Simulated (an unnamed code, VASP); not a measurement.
**AgBr in VASP and in the unnamed code**

INCAR

```
SYSTEM = AgBr
PREC = Accurate
ENCUT = 500
EDIFF = 1E-6
ISMEAR = -1
SIGMA = 0.02
LREAL = .FALSE.
LASPH = .TRUE.
NELM = 120
ALGO = Normal
ISIF = 2
LWAVE = .FALSE.
LCHARG = .TRUE.
GGA = PE
LELF = .TRUE.
LVHAR = .TRUE.
NBANDS = 16
GGA_COMPAT = .FALSE.
```

KPOINTS

```
regular mesh
0
G
  7 7 7
  0 0 0
```

POSCAR

```
AgBr
1.0
    0.0000000000      2.8617963323      2.8617963323
    2.8617963323      0.0000000000      2.8617963323
    2.8617963323      2.8617963323      0.0000000000
Ag Br
1 1
Direct
    0.5000000000      0.5000000000      0.5000000000
    0.0000000000      0.0000000000      0.0000000000
```

Input for the unnamed code:

```yaml
crystal:
  lattice:
    - [0.0, 2.8617963323, 2.8617963323]
    - [2.8617963323, 0.0, 2.8617963323]
    - [2.8617963323, 2.8617963323, 0.0]
  atoms:
    - { symbol: Ag, position: [0.5, 0.5, 0.5] }
    - { symbol: Br, position: [0.0, 0.0, 0.0] }
kpoints:
  mp_grid: { grid: [7, 7, 7] }
scf:
  occupations: { method: fermi_dirac, width: 0.02 }
hamiltonian:
  xc: pbe
  pseudopotentials: { kind: all_electron, lapw: { basis_error: 0.0005 } }
output:
  forces: true
  stress: true
  eigenvalues: true
basis:
  xc_grid: 4
```

Alike in both runs: task single point; functional PBE; k mesh 7 × 7 × 7; occupations fermi-dirac, width 0.02 eV; no spin polarisation.

```csv
,VASP,unnamed code
version,VASP 6.6.1,unnamed code
potentials or method,"VASP PAW PBE potentials, release 64 (Ag, Br), cutoff 500 eV","all-electron LAPW, scalar-relativistic"
```

```csv
,VASP,unnamed code,unnamed code less VASP
gap on the k mesh at the Fermi level (eV),0.74,0.75,+0.002
pressure (GPa),2.7,2.8,+0.04
```

The unnamed code ran all-electron here, and VASP with PAW potentials.

Time and hardware:

|  | VASP | unnamed code |
| --- | --- | --- |
| wall time | not given | 7.1 s |
| run on | 1 core | 1 thread |
| processor | Intel Xeon 6975P-C (Granite Rapids) | Arm Neoverse V1 |
| launch command | `mpirun -np 1 vasp_std > vasp.out` | `dft run input.yaml --threads 1 --pin off --max-ram 2048MiB --backend cpu --events-out ev --progress --plain --runs-dir out` |

Each run was timed once on a host shared with other jobs, which can slow it. A run may also have computed things that aren't shown. The unnamed code was a development build. These times show the scale of the cost.
